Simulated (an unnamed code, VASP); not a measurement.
InSb: VASP beside the unnamed code

```xyz
2
Lattice="0.0000 3.2795 3.2795 3.2795 0.0000 3.2795 3.2795 3.2795 0.0000" Properties=species:S:1:pos:R:3 pbc="T T T"
In    0.0000    0.0000    0.0000
Sb    1.6398    1.6398    1.6398
```

Alike in both runs: task single point; functional PBE; k mesh 6 × 6 × 6; occupations fermi-dirac, width 0.02 eV; no spin polarisation.

|  | VASP | unnamed code |
| --- | --- | --- |
| version | VASP 6.6.1 | unnamed code |
| potentials or method | VASP PAW PBE potentials, release 64 (In_d, Sb) | plane waves, PAW |
| plane-wave cutoff (eV) | 520 | 420 |
| valence electrons in the cell | 18 | 28 |

|  | VASP | unnamed code | unnamed code less VASP |
| --- | --- | --- | --- |
| pressure (GPa) | 1.4 | 1.4 | +0.02 |

With one functional, cell and mesh, what is left measures potentials, basis and numerics. VASP's potentials hold 18 valence electrons a cell and the unnamed code's 28, so a difference there can come from the potentials and not from the codes.

Spin-orbit coupling is off throughout.

How long it took:

|  | VASP | unnamed code |
| --- | --- | --- |
| wall time | not given | 3 s |
| run on | 1 core | 2 threads |
| processor | Intel Xeon 8259CL | Arm Neoverse N1 |
| launch command | `mpirun -np 1 vasp_std > vasp.out` | `dft run input.yaml --threads 2 --pin off --max-ram 2211MiB --backend cpu --events-out ev --progress --plain --runs-dir out` |

Each time is that of a single run on a shared host, so it is rough. A run may also have computed things that aren't shown. The unnamed code was a development build.
